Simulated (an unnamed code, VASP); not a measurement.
# One calculation of Mg2Mn3VS8, two programs

The input INCAR:

```
SYSTEM = Mg2Mn3VS8
PREC = Accurate ; ENCUT = 520
EDIFF = 1E-8 ; ISMEAR = -1
SIGMA = 0.02 ; LREAL = .False.
LASPH = .True. ; NELM = 150
ALGO = Normal ; ISIF = 2
LWAVE = .False. ; LCHARG = .False.
ISPIN = 2 ; MAGMOM = 0 0 4 4 4 2 0 0 0 0 0 0 0 0
LORBIT = 11 ; LMAXMIX = 4
GGA = PE ; LEFG = .True.
NBANDS = 69 ; KPAR = 4
```

The input KPOINTS:

```
regular mesh
0
Gamma
  5 5 5
  0 0 0
```

The input POSCAR:

```
Mg2Mn3VS8
1.0
    3.6310406882      2.0963823188      5.9374671835
   -3.6310406882      2.0963823188      5.9374671835
    0.0000000000     -4.1927646375      5.9374671835
Mg Mn V S
2 3 1 8
Direct
    0.8749056300      0.8749056300      0.8749056300
    0.1250943700      0.1250943700      0.1250943700
    0.5000000000      0.5000000000      0.0000000000
    0.0000000000      0.5000000000      0.5000000000
    0.5000000000      0.0000000000      0.5000000000
    0.5000000000      0.5000000000      0.5000000000
    0.7378815300      0.7378815300      0.7378815300
    0.2632462700      0.2632462700      0.7134734100
    0.2632462700      0.7134734100      0.2632462700
    0.7134734100      0.2632462700      0.2632462700
    0.7367537300      0.2865265900      0.7367537300
    0.2865265900      0.7367537300      0.7367537300
    0.2621184700      0.2621184700      0.2621184700
    0.7367537300      0.7367537300      0.2865265900
```

Input for the unnamed code:

```yaml
crystal:
  lattice:
    - [3.6310406882, 2.0963823188, 5.9374671835]
    - [-3.6310406882, 2.0963823188, 5.9374671835]
    - [0.0, -4.1927646375, 5.9374671835]
  atoms:
    - { symbol: Mg, position: [0.87490563, 0.87490563, 0.87490563] }
    - { symbol: Mg, position: [0.12509437, 0.12509437, 0.12509437] }
    - { symbol: Mn, position: [0.5, 0.5, 0.0], spin: 4.0 }
    - { symbol: Mn, position: [0.0, 0.5, 0.5], spin: 4.0 }
    - { symbol: Mn, position: [0.5, 0.0, 0.5], spin: 4.0 }
    - { symbol: V, position: [0.5, 0.5, 0.5], spin: 2.0 }
    - { symbol: S, position: [0.73788153, 0.73788153, 0.73788153] }
    - { symbol: S, position: [0.26324627, 0.26324627, 0.71347341] }
    - { symbol: S, position: [0.26324627, 0.71347341, 0.26324627] }
    - { symbol: S, position: [0.71347341, 0.26324627, 0.26324627] }
    - { symbol: S, position: [0.73675373, 0.28652659, 0.73675373] }
    - { symbol: S, position: [0.28652659, 0.73675373, 0.73675373] }
    - { symbol: S, position: [0.26211847, 0.26211847, 0.26211847] }
    - { symbol: S, position: [0.73675373, 0.73675373, 0.28652659] }
magnetization:
  spin_polarized: true
kpoints:
  mp_grid: { grid: [5, 5, 5] }
scf:
  occupations: { method: fermi_dirac, width: 0.02 }
hamiltonian:
  xc: pbe
  pseudopotentials: { kind: paw }
output:
  forces: true
  stress: true
  populations: true
  efg:
    quadrupole_moments_barn: { Mg: 0.1994, Mn: 0.33, V: -0.052, S: -0.0694 }
    contact_densities: true
  write_density: true
  write_potential: true
  elf: true
  volumetric_format: npy
```

Alike in both runs: task electric field gradients; functional PBE; k mesh 5 × 5 × 5; occupations fermi-dirac, width 0.02 eV; collinear spin.

|  | VASP | unnamed code |
| --- | --- | --- |
| version | VASP 6.6.1 | unnamed code |
| potentials or method | VASP PAW PBE potentials, release 64 (Mg, Mn_pv, V_sv, S) | plane-wave PAW, scalar-relativistic |
| plane-wave cutoff (eV) | 520 | 420 |
| valence electrons in the cell | 104 | 126 |

The unnamed code gave:

* pressure (GPa): 0.2
* traceless stress, the component that is largest in VASP (GPa): 0.13
* rms of the force components (eV/Å): 0.018
* net moment per atom (μB): 1.00
* size of the moment on the site where the two differ most (μB): 1.75
* size of Vzz on the site where it differs most (V/Å²): 12.6

**Question.** What did VASP give for the same quantities?

**Answer.** Pressure (GPa): 0.1; traceless stress, the component that is largest in VASP (GPa): 0.13; rms of the force components (eV/Å): 0.016; net moment per atom (μB): 1.00; size of the moment on the site where the two differ most (μB): 1.90; size of Vzz on the site where it differs most (V/Å²): 13.4.

Site moments also hang on the region over which each program counts them. Atom by atom the forces differ by 0.008 eV/Å (rms over components). VASP's potentials hold 104 valence electrons a cell and the unnamed code's 126, so a difference there can come from the potentials and not from the codes. The unnamed code's warnings: stability check not made.

Run times:

- unnamed code: 6.3 min of wall time on 1 thread of an Arm Neoverse N1, started by `dft run input.yaml --threads 1 --pin off --max-ram 3072MiB --backend cpu --events-out ev --progress --plain --runs-dir out`.

Each time is that of a single run on a shared host, so it is rough. A run may also have computed things that aren't shown. The unnamed code was a development build. These times show the scale of the cost.
